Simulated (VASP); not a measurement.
LiAl72O108 (a cell with a defect): single point with PBE

System: LiAl72O108 (a cell with a defect).

```
CELL_PARAMETERS angstrom
-7.21183 12.49125 0.00000
-14.42365 0.00000 0.00000
-4.80788 2.77583 8.74841
ATOMIC_POSITIONS crystal
Al 0.11748 0.11731 0.47167
Al 0.04929 0.04913 0.27867
Al 0.28374 0.28381 0.22267
Al 0.21568 0.21574 0.02907
Al 0.11731 0.11722 0.97207
Al 0.04937 0.04917 0.77820
Al 0.28265 0.28449 0.72343
Al 0.21573 0.21592 0.52868
Al 0.11730 0.45093 0.47160
Al 0.05036 0.38236 0.27684
Al 0.28362 0.61768 0.22207
Al 0.21568 0.54963 0.02819
Al 0.11734 0.45110 0.97119
Al 0.04925 0.38303 0.77760
Al 0.28373 0.61773 0.72157
Al 0.21553 0.54955 0.52859
Al 0.11715 0.78426 0.47181
Al 0.04926 0.71625 0.27811
Al 0.28378 0.95068 0.22215
Al 0.21567 0.88259 0.02864
Al 0.11734 0.78426 0.97161
Al 0.04923 0.71617 0.77811
Al 0.28373 0.95062 0.72213
Al 0.21581 0.88261 0.52844
Al 0.44947 0.11642 0.47452
Al 0.38219 0.04898 0.27939
Al 0.61125 0.27808 0.24824
Al 0.54770 0.21502 0.03031
Al 0.45011 0.11701 0.97323
Al 0.38175 0.04888 0.78033
Al 0.61722 0.28386 0.72293
Al 0.54604 0.21315 0.54140
Al 0.44945 0.45139 0.47386
Al 0.38133 0.38315 0.27940
Al 0.61707 0.61827 0.22054
Al 0.54819 0.55087 0.02893
Al 0.44903 0.45211 0.97135
Al 0.38191 0.38258 0.78005
Al 0.61714 0.61861 0.72089
Al 0.54878 0.55034 0.52638
Al 0.45049 0.78432 0.47171
Al 0.38198 0.71627 0.27864
Al 0.61705 0.95073 0.22231
Al 0.54895 0.88268 0.02900
Al 0.45026 0.78437 0.97202
Al 0.38218 0.71639 0.77788
Al 0.61707 0.94962 0.72340
Al 0.54899 0.88265 0.52872
Al 0.78424 0.11651 0.47391
Al 0.71588 0.04823 0.27940
Al 0.95109 0.28427 0.22021
Al 0.88394 0.21477 0.02893
Al 0.78479 0.11601 0.97136
Al 0.71592 0.04857 0.77974
Al 0.95165 0.28370 0.72084
Al 0.88358 0.21544 0.52641
Al 0.78698 0.45368 0.45890
Al 0.71578 0.38297 0.27740
Al 0.95124 0.61798 0.21995
Al 0.88289 0.54985 0.02703
Al 0.78529 0.45183 0.96997
Al 0.72173 0.38879 0.75203
Al 0.95082 0.61786 0.72087
Al 0.88357 0.55043 0.52575
Al 0.78400 0.78420 0.47155
Al 0.71592 0.71724 0.27690
Al 0.95083 0.95047 0.22240
Al 0.88275 0.88249 0.02824
Al 0.78406 0.78418 0.97128
Al 0.71596 0.71613 0.77796
Al 0.95101 0.95060 0.72163
Al 0.88248 0.88253 0.52857
O 0.08287 0.18546 0.12472
O 0.14761 0.01897 0.37518
O 0.18546 0.31461 0.12509
O 0.31440 0.08332 0.12576
O 0.01889 0.25006 0.37402
O 0.24988 0.14816 0.37554
O 0.08320 0.18532 0.62511
O 0.14740 0.01912 0.87522
O 0.18489 0.31460 0.62542
O 0.31427 0.08332 0.62566
O 0.01707 0.25083 0.87516
O 0.24924 0.14813 0.87600
O 0.08375 0.51875 0.12427
O 0.14809 0.35228 0.37484
O 0.18561 0.64773 0.12501
O 0.31590 0.41603 0.12508
O 0.01874 0.58354 0.37462
O 0.24981 0.48154 0.37512
O 0.08311 0.51870 0.62472
O 0.14752 0.35225 0.87517
O 0.18538 0.64789 0.62509
O 0.31408 0.41681 0.62627
O 0.01863 0.58353 0.87449
O 0.25014 0.48141 0.87554
O 0.08316 0.85208 0.12516
O 0.14771 0.68561 0.37506
O 0.18514 0.98119 0.12538
O 0.31482 0.74972 0.12497
O 0.01813 0.91699 0.37528
O 0.24972 0.81476 0.37523
O 0.08328 0.85207 0.62507
O 0.14787 0.68565 0.87488
O 0.18529 0.98123 0.62520
O 0.31486 0.74986 0.62499
O 0.01817 0.91712 0.87532
O 0.24984 0.81477 0.87511
O 0.41623 0.18541 0.12605
O 0.48109 0.01894 0.37549
O 0.52293 0.31255 0.12690
O 0.64805 0.08415 0.12520
O 0.35264 0.24990 0.37535
O 0.58303 0.14549 0.38128
O 0.41519 0.18468 0.62850
O 0.48090 0.01867 0.87608
O 0.51778 0.31442 0.62860
O 0.64761 0.08256 0.62866
O 0.35183 0.24992 0.87616
O 0.58369 0.14840 0.87653
O 0.41728 0.51794 0.12488
O 0.47860 0.35083 0.38109
O 0.51873 0.64796 0.12495
O 0.64586 0.41351 0.12630
O 0.35198 0.58322 0.37507
O 0.58288 0.48114 0.37403
O 0.41690 0.51853 0.62542
O 0.48175 0.35188 0.87651
O 0.51939 0.64708 0.62507
O 0.64914 0.41677 0.61948
O 0.35205 0.58364 0.87484
O 0.58633 0.47720 0.87388
O 0.41654 0.85190 0.12536
O 0.48112 0.68544 0.37497
O 0.51864 0.98155 0.12541
O 0.64790 0.75034 0.12459
O 0.35180 0.91668 0.37538
O 0.58316 0.81469 0.37516
O 0.41675 0.85165 0.62552
O 0.48157 0.68416 0.87531
O 0.51826 0.98088 0.62637
O 0.64793 0.75015 0.62514
O 0.35162 0.91651 0.87557
O 0.58315 0.81431 0.87533
O 0.74667 0.18968 0.12642
O 0.81362 0.01975 0.37524
O 0.85127 0.31499 0.12375
O 0.98098 0.08323 0.12541
O 0.68387 0.25008 0.38080
O 0.91609 0.14833 0.37485
O 0.75013 0.18571 0.62625
O 0.81427 0.01891 0.87532
O 0.85439 0.31603 0.61917
O 0.98103 0.08362 0.62521
O 0.68714 0.25337 0.87393
O 0.91570 0.14890 0.87541
O 0.74931 0.51845 0.12377
O 0.81522 0.35244 0.37169
O 0.85210 0.64819 0.12419
O 0.98118 0.41695 0.12408
O 0.68540 0.58429 0.37166
O 0.91780 0.48220 0.37175
O 0.74999 0.52135 0.61904
O 0.81008 0.35429 0.87338
O 0.85190 0.64790 0.62480
O 0.98034 0.41695 0.62490
O 0.68495 0.58273 0.87509
O 0.91677 0.48147 0.87419
O 0.74986 0.85255 0.12492
O 0.81475 0.68597 0.37388
O 0.85144 0.98267 0.12501
O 0.98137 0.75034 0.12470
O 0.68506 0.91670 0.37514
O 0.91626 0.81517 0.37478
O 0.74982 0.85216 0.62512
O 0.81437 0.68530 0.87486
O 0.85190 0.98139 0.62532
O 0.98117 0.75017 0.62489
O 0.68512 0.91650 0.87568
O 0.91648 0.81493 0.87491
Li 0.66649 0.33341 0.00014
```

```
Program                : VASP 6.6.1
Task                   : single point
Functional             : PBE
Potentials or basis    : VASP PAW PBE potentials, release 64 (Al, O, Li_sv)
Cutoff                 : 520 eV
k mesh                 : 1 × 1 × 1
Occupations            : fermi-dirac, width 0.01 eV
Spin                   : no spin polarisation
Dipole correction      : no
Charge                 : 1
Further INCAR settings : LREAL = Auto; ALGO = Normal; EDIFF = 1e-06; NBANDS = 530; NELECT = 866.0
```

The largest force is 0.020 eV/Å.

Levels at points of the mesh, in eV from the Fermi level:
```csv
k point,band 431,band 432,band 433,band 434,band 435,band 436
"(0.00, 0.00, 0.00)",-0.44,-0.44,-0.40,5.44,7.37,7.38
```

Run time: 4.1 min on 1 × NVIDIA H100 80GB with 1 thread of AMD EPYC 7R13 Processor (Zen 3), on a shared host, peak memory 2.2 GiB.

Caveat: the k points lie up to 0.72 Å⁻¹ apart; the cell carries a net charge on a neutralising background, which shifts energy and pressure; the cell is charged against a uniform background, so pressure and absolute levels hang on convention.
